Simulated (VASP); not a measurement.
A run of VASP 6.6.1:

The input INCAR:

```
PREC = Accurate ; ENCUT = 520
EDIFF = 1E-7 ; ISMEAR = -1
SIGMA = 0.05 ; LREAL = F
LASPH = T ; NELM = 60
ALGO = Fast ; ISIF = 2
LWAVE = F ; LCHARG = F
GGA = PS ; NBANDS = 31
```

File KPOINTS:

```
Automatic mesh
0
Gamma
  10 10 3
```

Contents of POSCAR:

```
InAu3
1.0
    3.1605898000      0.0000000000      0.0000000000
   -1.5802949000      2.7371510577      0.0000000000
    0.0000000000      0.0000000000      9.0575750000
Au In
3 1
Direct
    0.3322060000      0.6723690000      0.7501920000
    0.3108230000      0.6563910000      0.2420580000
    0.6666210000      0.3373440000      0.5075090000
    0.6550770000      0.3374350000      0.0029930000
```

Potentials or basis: VASP PAW PBE potentials, release 64 (Au, In_d).

Launch:

```bash
$ cat potpaw_PBE.64/Au/POTCAR potpaw_PBE.64/In_d/POTCAR > POTCAR
$ mpirun -np 1 vasp_std > vasp.out
```

Hardware: 1 thread of Intel Xeon 8259CL, on a shared host.

Question: Estimate the wall time of this run.

Answer: It took 8 min on 1 thread of Intel Xeon 8259CL, on a shared host, peak memory 0.44 GiB. Counts: scf iterations 21, k points 152.
